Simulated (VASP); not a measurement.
Here is a VASP 6.6.1 calculation.

POSCAR

```
Rh
1.0
    2.5954974576      0.0000000000      0.0000000000
   -1.2977487288      2.2477667337      0.0000000000
    0.0000000000      0.0000000000      4.6965065961
Rh
2
Direct
    0.6666666667      0.3333333333      0.7500000000
    0.3333333333      0.6666666667      0.2500000000
```

The input INCAR.step1:

```
PREC     = Accurate       # precision mode
ENCUT    = 520            # plane-wave cutoff, eV
ISMEAR   = 0              # smearing method
SIGMA    = 0.15           # smearing width, eV
LREAL    = False          # projectors in reciprocal space
LASPH    = True           # aspherical terms in the spheres
NELM     = 60             # most SCF steps
NBANDS   = 22             # bands
GGA      = PE             # functional
ALGO     = Normal         # electronic algorithm
EDIFF    = 1E-4           # SCF threshold, eV
LWAVE    = True           # write WAVECAR
LCHARG   = False          # write CHGCAR
```

INCAR.step2

```
PREC     = Accurate       # precision mode
ENCUT    = 520            # plane-wave cutoff, eV
EDIFF    = 1E-6           # SCF threshold, eV
ISMEAR   = 0              # smearing method
SIGMA    = 0.15           # smearing width, eV
LREAL    = False          # projectors in reciprocal space
LASPH    = True           # aspherical terms in the spheres
NELM     = 60             # most SCF steps
ALGO     = Normal         # electronic algorithm
ISIF     = 2              # what is computed and relaxed
LWAVE    = False          # write WAVECAR
LCHARG   = False          # write CHGCAR
METAGGA  = R2SCAN         # meta-GGA
LMIXTAU  = True         
NBANDS   = 22             # bands
ISTART   = 1
```

KPOINTS

```
regular mesh
0
Gamma
  24 24 14
```

Potentials or basis: VASP PAW PBE potentials, release 64 (Rh_pv).

Run with:

```console
$ cat potpaw_PBE.64/Rh_pv/POTCAR > POTCAR
$ cp INCAR.step1 INCAR
$ mpirun -np 1 vasp_std > vasp.out
$ cp INCAR.step2 INCAR
$ mpirun -np 1 vasp_std > vasp.out
```

(1) Predict the band gap on the k mesh.

(2) Predict the pressure.

## Answers

(1) zero (bands 15 and 16 overlap by 2.78 eV).

(2) 6.6 GPa.

Caveat: the cell differs from its parent crystal (strain -0.040 along x and y, +0.080 along z); the stress differs along the axes, from -16 to 18 GPa; the PAW data sets were made with another functional, which shifts forces and pressure a little.

Timing: the r2SCAN single point behind this (2 atoms in its input) took 5.4 min on one MPI rank of Intel Xeon 6975P-C (Granite Rapids). The host was shared, so the time is rough.
